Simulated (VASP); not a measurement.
The system is SnO.

```
Sn O
1.0
     3.81370    0.00000    0.00000
     0.00000    3.81370    0.00000
     0.00000    0.00000    4.88691
Sn O
2 2
Direct
  0.50000 0.00000 0.76463
  0.00000 0.50000 0.23537
  0.00000 0.00000 0.00000
  0.50000 0.50000 0.00000
```

Base run:

* Program: VASP 6.6.1
* Functional: SVWN5
* Potentials or basis: VASP PAW PBE potentials, release 64 (Sn_d, O_h)
* Cutoff: 1340 eV
* k mesh: 7 × 7 × 6
* Occupations: fermi-dirac, width 0.05 eV
* Spin: no spin polarisation

Its results: band gap on the k mesh 0.47 eV (least direct gap 1.98 eV); pressure -3.1 GPa; largest force 0.158 eV/Å.

The run is repeated on the same cell with these changes: functional from SVWN5 to BLYP. What comes out?

Band gap on the k mesh 0.58 eV (least direct gap 2.20 eV); pressure 8.4 GPa; largest force 0.643 eV/Å.

BLYP binds less tightly than SVWN5, so the same cell stands under more pressure.

Caveats: semilocal functionals underestimate gaps, and a narrow one can read as zero; the PAW data sets were made with another functional, which shifts forces and pressure a little; spin-orbit coupling is left out, which moves the levels of the heavy elements; the cell stands under tension (at least some runs); the cell stands under pressure (at least some runs).

A k mesh can miss the band edges.

Wall time of the runs with 4 atoms in the input: BLYP single point, 3.9 min on one MPI rank of AMD EPYC 9R45 (Zen 5); SVWN5 single point, 8.1 min on one MPI rank of AMD EPYC 7R43 (Zen 3). Launch command: `mpirun -np 1 vasp_std > vasp.out`. This isn't a like-for-like benchmark. The hosts were shared, so the times are rough.
